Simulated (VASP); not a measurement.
# Al16N15O (a cell with a defect) in VASP: electric field gradients with PBE

Aim: the electric field gradients of Al16N15O (a cell with a defect) with PBE.

Program: VASP 6.6.1. These are calculated values, not measurements. Logs are shortened: lines on timing, memory, paths and dates and some standing lists are left out, and cuts for length are marked.

## 1. The cell of the first run

The cell holds a defect, 32 atoms: a = 6.260 Å, b = 6.260 Å, c = 10.035 Å, α = 90.00°, β = 90.00°, γ = 120.00°.

## 2. Electric field gradients, PBE, collinear spin

INCAR reads:

```
SYSTEM = Al16N15O
PREC = Accurate
ENCUT = 520
EDIFF = 1E-8
ISMEAR = -1
SIGMA = 0.01
LREAL = Auto
LASPH = .True.
NELM = 150
ALGO = Normal
ISIF = 2
LWAVE = .False.
LCHARG = .False.
ISPIN = 2
MAGMOM = 0 0 0 0 0 0.01 0 0 0 0.03 0.01 0 0 0.03 0 0 0.03 0 0 0.01 0.04 0.01 0 0.01 0 0 0.01 0.04 0 0 0.04 0.09
LORBIT = 11
NUPDOWN = 1.0
GGA = PE
LEFG = .True.
NBANDS = 90
KPAR = 2
NCORE = 2
```

KPOINTS reads:

```
Automatic mesh
0
Gamma
  2 2 2
  0.5 0.5 0.5
```

POSCAR reads:

```
Al16N15O
1.0
    6.2595139128      0.0000000578      0.0000000000
   -3.1297570064      5.4208980350      0.0000000000
    0.0000000000      0.0000000000     10.0348065929
Al N O
16 15 1
Direct
    0.3342111630      0.1658722006      0.2479953426
    0.1717217184      0.3342704607      0.5024708496
    0.3296207374      0.1647207929      0.7513606631
    0.1651789600      0.3322294847      1.0017888210
    0.3333959424      0.6651921894      0.2489751840
    0.1786814898      0.8383456255      0.4989260698
    0.3287387078      0.6647890305      0.7520394476
    0.1661089882      0.8329992239      0.9980776996
    0.8331916346      0.1647889318      0.2549302183
    0.6565108255      0.3377266150      0.5059349915
    0.8327740725      0.1668579915      0.7539208704
    0.6657645142      0.3314104615      0.9993230650
    0.8393182584      0.6670937831      0.2378996022
    0.6547473470      0.8149479677      0.5080137514
    0.8237239176      0.6624656324      0.7488595801
    0.6655770449      0.8336635505      0.9996261377
    0.3289822824      0.1610229880      0.4357565203
    0.1670756552      0.3305473534      0.1912329555
    0.3306067232      0.1669482276      0.9406198288
    0.1649883523      0.3309434083      0.6928211323
    0.3271283751      0.6657069019      0.4372503789
    0.1724755591      0.8337060552      0.1864975149
    0.3300563975      0.6660932464      0.9413666088
    0.1603950638      0.8286208465      0.6877317887
    0.8273606852      0.1632399583      0.4452740128
    0.6689407816      0.3307094107      0.1899868244
    0.8329844001      0.1681043894      0.9433312754
    0.6644272898      0.3260062715      0.6952170532
    0.6691943185      0.8311234149      0.1909236512
    0.8304329129      0.6667128909      0.9405603292
    0.6634327346      0.8368778661      0.6975494940
    0.8614508449      0.6775683310      0.4229954422
```

Potentials or basis: VASP PAW PBE potentials, release 64 (Al, N, O).

Run with:

```console
> cat potpaw_PBE.64/Al/POTCAR potpaw_PBE.64/N/POTCAR potpaw_PBE.64/O/POTCAR > POTCAR
> mpirun -np 4 vasp_std > vasp.out
```

OUTCAR:

```text
SYSTEM = Al16N15O
   PREC = Accurate
   ENCUT = 520
   EDIFF = 1E-8
   ISMEAR = -1
   LREAL = Auto
   LASPH = .True.
   NELM = 150
   ISIF = 2
   ISPIN = 2
   LORBIT = 11
   NUPDOWN = 1.0
   GGA = PE

 ion  position               nearest neighbor table
   1  0.334  0.166  0.248-  17 1.88  18 1.89  22 1.90  26 1.91   4 3.07  12 3.08   6 3.08   8 3.09
                            13 3.11   2 3.12  10 3.12   9 3.13   5 3.13   5 3.13   9 3.13  13 3.15
   2  0.172  0.334  0.502-  20 1.91  21 1.91  17 1.91  25 1.95  14 3.02  10 3.02   3 3.06   7 3.08
                             9 3.09   5 3.11   1 3.12  11 3.12   6 3.13   6 3.13  10 3.24  14 3.24
   3  0.330  0.165  0.751-  20 1.89  19 1.90  28 1.90  24 1.93  10 3.03   8 3.06   2 3.06  12 3.08
                             6 3.09   4 3.09  15 3.10  11 3.12   7 3.13   7 3.13  11 3.14  15 3.16
   4  0.165  0.332  0.002-  27 1.89  19 1.89  18 1.90  23 1.91   1 3.07   5 3.07  11 3.07   7 3.09
                             3 3.09   9 3.11  12 3.12  16 3.12   8 3.13   8 3.13  16 3.14  12 3.14
   5  0.333  0.665  0.249-  21 1.89  22 1.89  18 1.90  29 1.91   4 3.07   6 3.07  16 3.08  13 3.10
                             8 3.10   2 3.11   1 3.13   9 3.13  14 3.13   1 3.13   9 3.13  13 3.16
   6  0.179  0.838  0.499-  21 1.85  17 1.86  32 1.88  24 1.90  14 3.06  10 3.06   5 3.07   1 3.08
                             7 3.09   3 3.09   2 3.13   2 3.13  15 3.16  13 3.20  10 3.20  14 3.21
   7  0.329  0.665  0.752-  31 1.90  23 1.90  20 1.90  24 1.91  14 3.02   8 3.05   2 3.08  16 3.08
                             4 3.09   6 3.09  15 3.11  11 3.11   3 3.13   3 3.13  11 3.15  15 3.15
   8  0.166  0.833  0.998-  23 1.88  22 1.89  19 1.90  30 1.91  13 2.99   7 3.05   3 3.06   1 3.09
                             5 3.10  15 3.11  12 3.12  16 3.12   4 3.13   4 3.13  16 3.14  12 3.14
   9  0.833  0.165  0.255-  26 1.90  25 1.91  29 1.92  18 1.92   2 3.09   4 3.11   1 3.13  16 3.13
[... 17 lines left out ...]
  19  0.331  0.167  0.941-   4 1.89   3 1.90   8 1.90  12 1.91
  20  0.165  0.331  0.693-   3 1.89  11 1.90   7 1.90   2 1.91
  21  0.327  0.666  0.437-   6 1.85   5 1.89   2 1.91  14 1.91
  22  0.172  0.834  0.186-  13 1.88   8 1.89   5 1.89   1 1.90
[... 8 lines left out ...]
  31  0.663  0.837  0.698-  11 1.88  15 1.89   7 1.90  14 1.91
  32  0.861  0.678  0.423-  13 1.86   6 1.88  10 2.03  14 2.06

  LATTYP: Found a hexagonal cell.
 ALAT       =     6.2595139128
 C/A-ratio  =     1.6031287306

  Lattice vectors:

 A1 = (   6.2595139128,   0.0000000578,   0.0000000000)
 A2 = (  -3.1297570064,   5.4208980350,   0.0000000000)
 A3 = (   0.0000000000,   0.0000000000,  10.0348065929)

Analysis of symmetry for initial positions (statically):
=====================================================================
 Subroutine PRICEL returns:
 Original cell was already a primitive cell.

 Routine SETGRP: Setting up the symmetry group for a
 hexagonal supercell.

 Subroutine GETGRP returns: Found  1 space group operations
 (whereof  1 operations were pure point group operations)
 out of a pool of 24 trial point group operations.

The static configuration has the point symmetry C_1 .

Analysis of symmetry for dynamics (positions and initial velocities):
=====================================================================
 Subroutine PRICEL returns:
 Original cell was already a primitive cell.

 Routine SETGRP: Setting up the symmetry group for a
 hexagonal supercell.

 Subroutine GETGRP returns: Found  1 space group operations
 (whereof  1 operations were pure point group operations)
 out of a pool of 24 trial point group operations.

The dynamic configuration has the point symmetry C_1 .

Analysis of structural, dynamic, and magnetic symmetry:
=====================================================================
 Subroutine PRICEL returns:
 Original cell was already a primitive cell.

 Routine SETGRP: Setting up the symmetry group for a
 hexagonal supercell.

 Subroutine GETGRP returns: Found  1 space group operations
 (whereof  1 operations were pure point group operations)
 out of a pool of 24 trial point group operations.

The overall configuration has the point symmetry C_1 .

 Subroutine INISYM returns: Found  1 space group operations
 (whereof  1 operations are pure point group operations),
 and found     1 'primitive' translations

----------------------------------------------------------------------------------------

                                     Primitive cell

  volume of cell :     340.5029

  direct lattice vectors                    reciprocal lattice vectors
     6.259513913  0.000000058  0.000000000     0.159756813  0.092235641  0.000000000
    -3.129757006  5.420898035  0.000000000    -0.000000002  0.184471279  0.000000000
     0.000000000  0.000000000 10.034806593     0.000000000  0.000000000  0.099653141

  length of vectors
[... 174 lines left out ...]

  energy without entropy =     -234.59266750  energy(sigma->0) =     -234.59266750

 E-fermi :   5.9452     XC(G=0): -10.8329

 val. band max:       10.1193501671   @ k =  -0.2500   0.5000   0.2500
 cond. band min:      10.3402869210   @ k =   0.2500   0.0000   0.2500
 fundamental gap:      0.2209367539
 Fermi energy:        10.3915415476

 spin component 1

 k-point     1 :       0.2500    0.2500    0.2500
  band No.  band energies     occupation
      1     -12.6355      1.00000
      2      -8.4512      1.00000
      3      -8.0713      1.00000
      4      -7.8489      1.00000
      5      -7.7706      1.00000
      6      -7.5428      1.00000
[... 937 lines left out ...]
     75      12.1798      0.00000
     76      12.2642      0.00000
 Fermi energy:         5.9452330875

 spin component 2

 k-point     1 :       0.2500    0.2500    0.2500
  band No.  band energies     occupation
      1     -12.4908      1.00000
      2      -8.4315      1.00000
      3      -8.0319      1.00000
      4      -7.8304      1.00000
      5      -7.7607      1.00000
      6      -7.5125      1.00000
[... 937 lines left out ...]
     75      12.2432      0.00000
     76      12.3037      0.00000
 [bands above 76 left out]

------------------------ aborting loop because EDIFF is reached ----------------------------------------

  FORCE on cell =-STRESS in cart. coord.  units (eV):
  Direction    XX          YY          ZZ          XY          YZ          ZX
  --------------------------------------------------------------------------------------
  -------------------------------------------------------------------------------------
  Total        1.8889425     -0.6412708      6.5694643     -0.7479826     -0.4104612     -1.0667743
  in kB        8.8880903     -3.0173883     30.9114715     -3.5195021     -1.9313537     -5.0195208
  external PRESSURE =      12.2607245 kB  Pullay stress =       0.0000000 kB

 VOLUME and BASIS-vectors are now :
 -----------------------------------------------------------------------------
  energy-cutoff  :      520.00
  volume of cell :      340.50
      direct lattice vectors                 reciprocal lattice vectors
     6.259513913  0.000000058  0.000000000     0.159756813  0.092235641  0.000000000
    -3.129757006  5.420898035  0.000000000    -0.000000002  0.184471279  0.000000000
     0.000000000  0.000000000 10.034806593     0.000000000  0.000000000  0.099653141

 POSITION                                       TOTAL-FORCE (eV/Angst)
 -----------------------------------------------------------------------------------
      1.57286      0.89918      2.48859         0.078917     -0.098900     -0.097043
      0.02871      1.81205      5.04220        -0.143726     -0.027581     -0.139223
      1.54773      0.89293      7.53976         0.145468     -0.095964     -0.058781
     -0.00586      1.80098      0.01795        -0.107628      0.065611     -0.081150
      0.00501      3.60594      2.49842         0.127320     -0.048841     -0.121805
     -1.50536      4.54459      5.00663        -0.149150      0.011112     -0.099129
[... 24 lines left out ...]
      1.53354      4.53663      6.99977        -0.091590     -0.038114     -0.011946
      3.27164      3.67303      4.24468        -0.036301     -0.024506      0.177197
 -----------------------------------------------------------------------------------
    total drift:                                0.013872     -0.001550      0.015164

  FREE ENERGIE OF THE ION-ELECTRON SYSTEM (eV)
  ---------------------------------------------------
  free  energy   TOTEN  =      -234.5926675048 eV

  energy  without entropy=     -234.5926675048  energy(sigma->0) =     -234.59266750

 Electric field gradients (V/A^2)
---------------------------------------------------------------------
 ion       V_xx      V_yy      V_zz      V_xy      V_xz      V_yz
---------------------------------------------------------------------
   1      -2.419     0.294     2.124     2.345    -0.490     0.680
   2       1.709    -1.202    -0.507     3.154     1.957     0.890
   3      -5.292     3.685     1.607     1.905    -1.366     0.738
   4      -2.928     0.472     2.456     0.086    -0.035    -0.525
   5      -0.706    -1.130     1.836     1.844    -0.455     0.299
   6      12.563    -7.865    -4.698    19.097     9.538     4.740
[... 24 lines left out ...]
  31       3.407    -4.486     1.079     1.458    -1.708     0.661
  32      -4.349     1.854     2.495    -1.782    10.737     6.410
---------------------------------------------------------------------

 Electric field gradients after diagonalization (V/A^2)
 (convention: |V_zz| > |V_xx| > |V_yy|)
----------------------------------------------------------------------
 ion       V_xx      V_yy      V_zz     asymmetry (V_yy - V_xx)/ V_zz
----------------------------------------------------------------------
   1       2.380     1.488    -3.869       0.231
   2      -3.265    -1.349     4.613       0.415
   3       4.160     1.812    -5.972       0.393
   4       2.586     0.344    -2.930       0.765
   5       1.915     0.918    -2.833       0.352
   6     -19.366    -8.142    27.507       0.408
[... 24 lines left out ...]
  31       4.423     0.483    -4.906       0.803
  32      12.188     1.808   -13.996       0.742
----------------------------------------------------------------------

           NMR quadrupolar parameters

 Cq : quadrupolar parameter    Cq=e*Q*V_zz/h
 eta: asymmetry parameters     (V_yy - V_xx)/ V_zz
 Q  : nuclear electric quadrupole moment in mb (millibarn)
----------------------------------------------------------------------
 ion       Cq(MHz)       eta       Q (mb)
----------------------------------------------------------------------
   1      -0.009       0.231       1.000
   2       0.011       0.415       1.000
   3      -0.014       0.393       1.000
   4      -0.007       0.765       1.000
   5      -0.007       0.352       1.000
   6       0.067       0.408       1.000
[... 24 lines left out ...]
  31      -0.012       0.803       1.000
  32      -0.034       0.742       1.000
----------------------------------------------------------------------

 total charge

# of ion       s       p       d       tot
------------------------------------------
    1        0.367   0.436   0.000   0.804
    2        0.360   0.418   0.000   0.779
    3        0.366   0.432   0.000   0.799
    4        0.368   0.435   0.000   0.802
    5        0.366   0.433   0.000   0.800
    6        0.370   0.436   0.000   0.806
[... 24 lines left out ...]
   31        1.232   2.629   0.000   3.861
   32        1.572   3.550   0.000   5.122
--------------------------------------------------
tot         25.797  49.761   0.000  75.558

 magnetization (x)

# of ion       s       p       d       tot
------------------------------------------
    1        0.000   0.000   0.000   0.000
    2       -0.000   0.003   0.000   0.002
    3       -0.000   0.001   0.000   0.001
    4        0.001   0.000   0.000   0.001
    5        0.000   0.000   0.000   0.000
    6        0.005   0.006   0.000   0.011
[... 24 lines left out ...]
   31        0.011   0.026   0.000   0.036
   32        0.029   0.050   0.000   0.079
--------------------------------------------------
tot          0.132   0.253   0.000   0.385
```

It took 13 min on 4 MPI ranks of Oxide Virtual Turin-like, shared host; peak memory 0.49 GiB.

Results:

- Free energy: -234.5927 eV
- Pressure: 1.2 GPa
- Largest force: 0.332 eV/Å
- Net moment: 1.00 μB per cell
- Site moments: Al +0.00, +0.01, -0.00, +0.04, +0.05 (each value once); N +0.03, +0.00, +0.01, -0.00, +0.04 (each value once); O +0.08 μB
- Largest electric field gradient by atom: Al -3.9, +4.6, -6.0, -2.9, -2.8, +27.5, -4.3, +3.0, +24.2, +7.1, -7.2, +28.8, +24.1, -9.5, +6.8 (each value once); N -3.1, -3.7, -3.3, -3.4, -3.6, -5.4, -4.9, +4.4, +10.7, -2.9, -3.5, -5.0, -1.6, +1.7 (each value once); O -14.0 V/Å²
- Valence electrons inside the program's atomic spheres: Al 0.80, 0.78, 0.81, 0.79, 0.75, 0.82 (each value once); N 3.86, 3.85, 3.87, 3.83, 3.79, 3.84 (each value once); O 5.12

Forces in eV/Å, atoms in the order of the input:
```
Al   0.079 -0.099 -0.097
Al  -0.144 -0.028 -0.139
Al   0.145 -0.096 -0.059
Al  -0.108  0.066 -0.081
Al   0.127 -0.049 -0.122
Al  -0.149  0.011 -0.099
Al   0.076 -0.046 -0.049
Al  -0.087  0.072 -0.083
Al   0.122 -0.083 -0.097
Al   0.093 -0.061 -0.140
Al   0.081 -0.037 -0.083
Al  -0.132  0.054 -0.081
Al   0.119 -0.013 -0.068
Al  -0.045  0.207 -0.256
Al   0.182 -0.051  0.001
Al  -0.135  0.074 -0.059
N   -0.030  0.073  0.295
N   -0.174  0.111  0.102
N    0.150 -0.082  0.097
N   -0.115  0.095  0.018
N    0.245 -0.115  0.108
N   -0.128  0.050 -0.012
N    0.181 -0.099  0.035
N   -0.167  0.100  0.095
N    0.138 -0.090  0.134
N   -0.153  0.136  0.119
N    0.178 -0.122  0.062
N   -0.203  0.107  0.154
N   -0.200  0.072  0.056
N    0.179 -0.097  0.083
N   -0.092 -0.038 -0.012
O   -0.036 -0.025  0.177
```

Electric field gradients, principal values (V/Å²):
| atom | least | middle | greatest (by size) |
| --- | --- | --- | --- |
| 1 Al | 1.488 | 2.380 | -3.869 |
| 2 Al | -1.349 | -3.265 | 4.613 |
| 3 Al | 1.812 | 4.160 | -5.972 |
| 4 Al | 0.344 | 2.586 | -2.930 |
| 5 Al | 0.918 | 1.915 | -2.833 |
| 6 Al | -8.142 | -19.366 | 27.507 |
| 7 Al | 0.700 | 2.211 | -2.911 |
| 8 Al | 1.306 | 3.043 | -4.348 |
| 9 Al | -0.066 | -2.902 | 2.968 |
| 10 Al | -8.912 | -15.318 | 24.229 |
| 11 Al | -2.205 | -4.870 | 7.075 |
| 12 Al | 0.838 | 6.388 | -7.226 |
| 13 Al | -12.689 | -16.069 | 28.758 |
| 14 Al | -7.393 | -16.687 | 24.080 |
| 15 Al | 3.415 | 6.055 | -9.471 |
| 16 Al | -1.843 | -4.962 | 6.805 |
| 17 N | 0.136 | 2.986 | -3.122 |
| 18 N | 0.389 | 3.302 | -3.691 |
| 19 N | 0.163 | 3.180 | -3.343 |
| 20 N | 0.908 | 2.475 | -3.384 |
| 21 N | 1.130 | 2.499 | -3.629 |
| 22 N | 1.608 | 3.830 | -5.437 |
| 23 N | 1.358 | 3.512 | -4.871 |
| 24 N | -1.607 | -2.797 | 4.404 |
| 25 N | -3.248 | -7.419 | 10.667 |
| 26 N | 1.109 | 1.751 | -2.860 |
| 27 N | 0.850 | 2.640 | -3.490 |
| 28 N | 0.634 | 4.409 | -5.043 |
| 29 N | 0.303 | 1.318 | -1.621 |
| 30 N | -0.051 | -1.615 | 1.666 |
| 31 N | 0.483 | 4.423 | -4.906 |
| 32 O | 1.808 | 12.188 | -13.996 |

Caveat: the k points lie up to 0.58 Å⁻¹ apart; without QUAD_EFG the Cq values of the log hold for a quadrupole moment of 1 mb, not for the nuclei; the total moment is fixed, so each spin has its own Fermi level and the state may be an excited one.
